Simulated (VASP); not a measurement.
# K8Si8H23 (a cell with a defect) in VASP: a series of runs, part 3 of 3

VASP 6.6.1. The steps go on from the part before.

### Step 4. Single point, PBE

Contents of INCAR:

```
SYSTEM = K8Si8H23
PREC = Accurate ; ENCUT = 400
EDIFF = 1E-6 ; ISMEAR = -1
SIGMA = 0.05 ; LREAL = Auto
LASPH = .True. ; NELM = 120
ALGO = Normal ; ISIF = 2
LWAVE = .False. ; LCHARG = .True.
GGA = PE ; LELF = .True.
LVHAR = .True. ; NELECT = 128.0
NBANDS = 88 ; GGA_COMPAT = .False.
```

Contents of KPOINTS:

```
Automatic mesh
0
Gamma
  1 1 1
  0 0 0
```

Contents of POSCAR:

```
K8Si8H23
1.0
    0.0000000000      5.5243200000      6.9594600000
    8.9760000000      0.0000000000      6.9594600000
    8.9760000000      5.5243200000      0.0000000000
K Si H
8 8 23
Direct
    0.1300604911      0.0024354210      0.1884402475
    0.4260447828      0.1619031327      0.2622390241
    0.9395090315      0.4387875605      0.2728211739
    0.4240165225      0.5632870901      0.2672721791
    0.5167896656      0.4968953042      0.6505757296
   -0.0507350710      0.6817466725      0.6939997624
    0.5193382463      0.7387766074      0.8323575280
    0.9067593537      0.9479678809      0.8214171459
    0.4491842435      0.1916125999      0.8737840132
    0.2210189529      0.9022147463      0.5397081592
    0.2479649687      0.5602586578      1.0002248537
    0.1063831694      0.2984327215      0.6282049790
    0.9801252877      0.6508633234      0.4239027193
    0.7963906058      0.3742318276      0.0029294915
    0.7854215438      0.1479842089      0.3787760407
    0.6456500868      0.8281855268      0.1760257031
    0.5359188634      0.2362818533      0.9304516582
    0.2523289160      0.0252500916      0.3388207640
    0.2331940619      0.0550323235      0.7670376408
    0.9366360497      0.2998966698      0.6220173231
    0.3449938711      0.4751703371      0.1466322476
    0.4144126170      0.8056102009      0.5679526334
    0.2919030614      0.3665819360      0.7302317895
   -0.0683710900      0.7919760823      0.2166246307
    0.2485805122     -0.0231607239      0.5976593870
    0.4191643615      0.5727229401      0.8595631561
    0.4758089308      0.7808977677      0.2373286137
    0.1636856155      0.6034716065      0.4554856128
    0.7559290747      0.5226327677      0.7953930790
    0.5825228383      0.3001318505      0.3081569196
    0.6897460482      0.5985435605      0.3680674021
    0.6829088971      0.7687123494      0.0737453155
    0.6873306715      1.0420994855      0.5919580012
    0.9829577722      0.3228763011     -0.0552960872
    0.9001850671      0.8859592602      0.3220287077
    0.5949109596      0.1786691745      0.7420861731
    0.7864872958      0.5044605651      0.0130862264
    0.7620313902      0.9906476970      0.4242141568
    1.0678385927      0.3426731424      0.7360033281
```

Potentials or basis: VASP PAW PBE potentials, release 64 (K_sv, Si, H).

On the command line:

```console
$ cat potpaw_PBE.64/K_sv/POTCAR potpaw_PBE.64/Si/POTCAR potpaw_PBE.64/H/POTCAR > POTCAR
$ mpirun -np 1 vasp_gam > vasp.out
```

OUTCAR:

```text
SYSTEM = K8Si8H23
   PREC = Accurate
   ENCUT = 400
   EDIFF = 1E-6
   ISMEAR = -1
   LREAL = Auto
   LASPH = .True.
   NELM = 120
   ISIF = 2
   GGA = PE
   NELECT = 128.0

 ion  position               nearest neighbor table
   1  0.130  0.002  0.188-  10 3.32  14 3.33  15 3.43
   2  0.426  0.162  0.262-  18 2.29  11 3.12  10 3.26
   3  0.940  0.439  0.273-  11 3.29  16 3.46  12 3.48
   4  0.424  0.563  0.267-   7 3.53
   5  0.517  0.497  0.651-   9 2.83
   6  0.949  0.682  0.694-  13 3.01  14 3.32   7 3.52
   7  0.519  0.739  0.832-  26 2.27  14 3.08  11 3.18   6 3.52   4 3.53
   8  0.907  0.948  0.821-  16 3.43  11 3.45
   9  0.449  0.192  0.874-  17 1.51  36 1.60  23 1.69   5 2.83  16 3.04
  10  0.221  0.902  0.540-  25 1.46  22 1.53  18 1.59   2 3.26   1 3.32
  11  0.248  0.560  0.000-  21 1.46  26 1.73   2 3.12   7 3.18   3 3.29   8 3.45
  12  0.106  0.298  0.628-  39 1.42  20 1.52  19 1.92  13 2.75   3 3.48
  13  0.980  0.651  0.424-  28 1.53  24 1.66  35 1.90  12 2.75   6 3.01
  14  0.796  0.374  0.003-  37 1.51  34 1.53  29 1.65  15 2.93   7 3.08   6 3.32   1 3.33
  15  0.785  0.148  0.379-  38 1.61  30 1.72  33 1.83  14 2.93   1 3.43
  16  0.646  0.828  0.176-  32 1.50  27 1.63  31 1.87   9 3.04   8 3.43   3 3.46
  17  0.536  0.236  0.930-   9 1.51
  18  0.252  0.025  0.339-  10 1.59   2 2.29
  19  0.233  0.055  0.767-  12 1.92
  20  0.937  0.300  0.622-  12 1.52
  21  0.345  0.475  0.147-  11 1.46
  22  0.414  0.806  0.568-  10 1.53
  23  0.292  0.367  0.730-   9 1.69
  24  0.932  0.792  0.217-  13 1.66
  25  0.249  0.977  0.598-  10 1.46
  26  0.419  0.573  0.860-  11 1.73   7 2.27
  27  0.476  0.781  0.237-  16 1.63
  28  0.164  0.603  0.455-  13 1.53
  29  0.756  0.523  0.795-  14 1.65
  30  0.583  0.300  0.308-  15 1.72
  31  0.690  0.599  0.368-  16 1.87
  32  0.683  0.769  0.074-  16 1.50
  33  0.687  0.042  0.592-  15 1.83
  34  0.983  0.323  0.945-  14 1.53
  35  0.900  0.886  0.322-  13 1.90
  36  0.595  0.179  0.742-   9 1.60
  37  0.786  0.504  0.013-  14 1.51
  38  0.762  0.991  0.424-  15 1.61
  39  0.068  0.343  0.736-  12 1.42

  LATTYP: Found a face centered orthorhombic cell.
 ALAT       =    11.0486400000
 B/A-ratio  =     1.2597858198
 C/A-ratio  =     1.6248153619

  Lattice vectors:

 A1 = (  -8.9760000000,   0.0000000000,  -6.9594600000)
 A2 = (  -8.9760000000,   5.5243200000,   0.0000000000)
 A3 = (   0.0000000000,   5.5243200000,  -6.9594600000)

Analysis of symmetry for initial positions (statically):
=====================================================================
 Subroutine PRICEL returns:
 Original cell was already a primitive cell.

 Routine SETGRP: Setting up the symmetry group for a
 face centered orthorhombic supercell.

 Subroutine GETGRP returns: Found  1 space group operations
 (whereof  1 operations were pure point group operations)
 out of a pool of  8 trial point group operations.

The static configuration has the point symmetry C_1 .

Analysis of symmetry for dynamics (positions and initial velocities):
=====================================================================
 Subroutine PRICEL returns:
 Original cell was already a primitive cell.

 Routine SETGRP: Setting up the symmetry group for a
 face centered orthorhombic supercell.

 Subroutine GETGRP returns: Found  1 space group operations
 (whereof  1 operations were pure point group operations)
[... 128 lines left out ...]

 Found      1 irreducible k-points:

 Following reciprocal coordinates:
            Coordinates               Weight
  0.000000  0.000000  0.000000      1.000000
   k-points           NKPTS =      1   k-points in BZ     NKDIM =      1   number of bands    NBANDS=     88
   number of dos      NEDOS =    301   number of ions     NIONS =     39
   total plane-waves  NPLWV = 336000
   dimension x,y,z NGX =    60 NGY =   80 NGZ =   70
   dimension x,y,z NGXF=   120 NGYF=  160 NGZF=  140
   ions per type =               8   8  23
   NGX,Y,Z   is equivalent  to a cutoff of  11.23, 11.71, 11.04 a.u.
   NGXF,Y,Z  is equivalent  to a cutoff of  22.45, 23.42, 22.08 a.u.
 SYSTEM =  K8Si8H23
   PREC   = accura    normal or accurate (medium, high low for compatibility)
   ISTART =      0    job   : 0-new  1-cont  2-samecut
   ICHARG =      2    charge: 1-file 2-atom 10-const
   ISPIN  =      1    spin polarized calculation?
   LNONCOLLINEAR =      F non collinear calculations
   LSORBIT =      F    spin-orbit coupling
   LASPH  =      T    aspherical Exc in radial PAW
   ENCUT  =  400.0 eV  29.40 Ry    5.42 a.u.  14.49 18.52 17.19*2*pi/ulx,y,z
   NELM   =    120;   NELMIN=  2; NELMDL= -5     # of ELM steps
   EDIFF  = 0.1E-05   stopping-criterion for ELM
   LREAL  =      T    real-space projection
   EDIFFG = 0.1E-04   stopping-criterion for IOM
   NSW    =      0    number of steps for IOM
   IBRION =     -1    ionic relax: 0-MD 1-quasi-New 2-CG
   NFREE  =      0    steps in history (QN), initial steepest desc. (CG)
   ISIF   =      2    stress and relaxation
   ISYM   =      2    0-nonsym 1-usesym 2-fastsym
   POTIM  = 0.5000    time-step for ionic-motion
   TEBEG  =    0.0;   TEEND  =   0.0 temperature during run
   PSTRESS=    0.0 pullay stress
   NELECT =     128.0000    total number of electrons
   NUPDOWN=      -1.0000    fix difference up-down
   EMIN   =  10.00;   EMAX   =-10.00  energy-range for DOS
   EFERMI =   0.00;   METHOD = LEGACY
   ISMEAR =    -1;   SIGMA  =   0.05  broadening in eV -4-tet -1-fermi 0-gaus
   EFERMI_NEDOS =   21; number of points for ismear=-14 and -15
   IALGO  =     38    algorithm
   IMIX   =      4    mixing-type and parameters
     AMIX     =   0.40;   BMIX     =  1.00
     AMIX_MAG =   1.60;   BMIX_MAG =  1.00
  volume/ion in A,a.u.               =      17.70       119.43
  Fermi-wavevector in a.u.,A,eV,Ry     =   0.933589  1.764227 11.858682  0.871589
  Thomas-Fermi vector in A             =   2.060306
   LORBIT       =      0    0 simple, 1 ext, 2 COOP (PROOUT), +10 PAW based schemes
   GGA     = PE    functional components
   LHFCALC =     F    Hartree Fock is set to
   AEXX    =    0.0000 exact exchange contribution
   IVDW    =     0    specifies the selected vdW correction
   LEPSILON=     F    determine dielectric tensor
   LRPA    =     F    only Hartree local field effects (RPA)
 non-spin polarized calculation
  energy-cutoff  :      400.00
  volume of cell :      690.19
 maximum number of plane-waves:      6291
 NGX is ok and might be reduce to    60
   NGX = 29   NGY = 37   NGZ = 35

 number of electron     127.9999998 magnetization

 Free energy of the ion-electron system (eV)
  ---------------------------------------------------
  ext. energy  EPLUGINS =         0.00000000
  ---------------------------------------------------
  free energy    TOTEN  =      -124.15638132 eV

  energy without entropy =     -124.15630387  energy(sigma->0) =     -124.15634260

 E-fermi :   1.8448     XC(G=0):  -7.3896

 val. band max:        1.3306558248   @ k =   0.0000   0.0000   0.0000
 cond. band min:       2.3599519108   @ k =   0.0000   0.0000   0.0000
 fundamental gap:      1.0292960860
 Fermi energy:         1.8448466622

 k-point     1 :       0.0000    0.0000    0.0000
  band No.  band energies     occupation
      1     -30.3711      2.00000
      2     -30.1822      2.00000
      3     -30.0696      2.00000
      4     -30.0579      2.00000
      5     -29.9968      2.00000
      6     -29.9396      2.00000
[... 68 lines left out ...]
     75       4.0481      0.00000
     76       4.1731      0.00000
 [bands above 76 left out]

------------------------ aborting loop because EDIFF is reached ----------------------------------------

  FORCE on cell =-STRESS in cart. coord.  units (eV):
  Direction    XX          YY          ZZ          XY          YZ          ZX
  --------------------------------------------------------------------------------------
  -------------------------------------------------------------------------------------
  Total       13.4361418     -1.3235057      3.2754281      2.9697678      3.8163036      3.6513543
  in kB       31.1901850     -3.0723395      7.6034631      6.8939142      8.8590323      8.4761248
  external PRESSURE =      11.9071029 kB  Pullay stress =       0.0000000 kB

 VOLUME and BASIS-vectors are now :
 -----------------------------------------------------------------------------
  energy-cutoff  :      400.00
  volume of cell :      690.19
      direct lattice vectors                 reciprocal lattice vectors
     0.000000000  5.524320000  6.959460000    -0.055704100  0.090508877  0.071844655
     8.976000000  0.000000000  6.959460000     0.055704100 -0.090508877  0.071844655
     8.976000000  5.524320000  0.000000000     0.055704100  0.090508877 -0.071844655

 POSITION                                       TOTAL-FORCE (eV/Angst)
 -----------------------------------------------------------------------------------
      1.71330      1.75950      0.92210        -0.470350     -0.159657      0.145772
      3.80710      3.80230      4.09180        -0.266987      0.628044      0.711164
      6.38740      6.69730      9.59220        -0.031920      0.241834      0.140453
      7.45510      3.81890      6.87110         0.198701     -0.001665     -0.290744
     10.29970      6.44890      7.05470         0.448485     -0.295180      1.428239
     12.34870      9.07792     11.35096         0.152906      0.329887      0.415388
[... 31 lines left out ...]
     12.69980      6.55320     12.19770         0.255104     -0.648273      1.176189
      9.68220      4.44068      2.85694         1.491144      0.773324     -0.418248
 -----------------------------------------------------------------------------------
    total drift:                               -0.001330      0.000674     -0.000655

  FREE ENERGIE OF THE ION-ELECTRON SYSTEM (eV)
  ---------------------------------------------------
  free  energy   TOTEN  =      -124.1563813224 eV

  energy  without entropy=     -124.1563038731  energy(sigma->0) =     -124.15634260
```

Run time: 2.3 min. Hardware: 1 thread of AMD EPYC 7R43 (Zen 3), shared host; peak memory 0.62 GiB.

What came out:

- Free energy: -124.1564 eV
- Largest force: 3.051 eV/Å

Forces on the atoms (eV/Å):
```
K   -0.470 -0.160  0.146
K   -0.267  0.628  0.711
K   -0.032  0.242  0.140
K    0.199 -0.002 -0.291
K    0.448 -0.295  1.428
K    0.153  0.330  0.415
K    0.702 -0.681  0.658
K    0.089  0.147  0.325
Si  -1.033 -0.285 -1.605
Si  -1.216 -0.287 -0.731
Si  -1.227 -1.991  1.057
Si  -3.029  0.311  0.195
Si   0.367 -2.417  0.609
Si  -1.308 -0.532 -0.427
Si   1.232 -0.785 -2.399
Si   0.748  0.396 -2.688
H    0.223 -0.246  0.284
H    0.537  0.236 -0.478
H    1.046 -1.266  0.494
H    0.033  0.033 -0.599
H    0.298  1.337  0.238
H   -0.634  0.279 -0.017
H   -0.059  1.471  0.562
H   -0.736  1.253 -0.347
H    1.237 -0.410  0.608
H    0.956 -0.009 -1.665
H    0.441 -0.519  0.655
H    0.106  0.030  0.818
H    0.293  0.510 -0.670
H   -0.776  1.379  0.025
H   -0.148 -0.324  1.179
H   -1.011 -0.167  0.130
H   -0.126  0.195  1.126
H    0.515  0.281  0.235
H   -0.521  1.239 -1.063
H    0.769 -0.224 -0.279
H    0.455  0.175  0.462
H    0.255 -0.648  1.176
H    1.491  0.773 -0.418
```

Caveat: the k points lie up to 0.81 Å⁻¹ apart; the cell carries a net charge on a neutralising background, which shifts energy and pressure; the cell is charged against a uniform background, so pressure and absolute levels hang on convention.
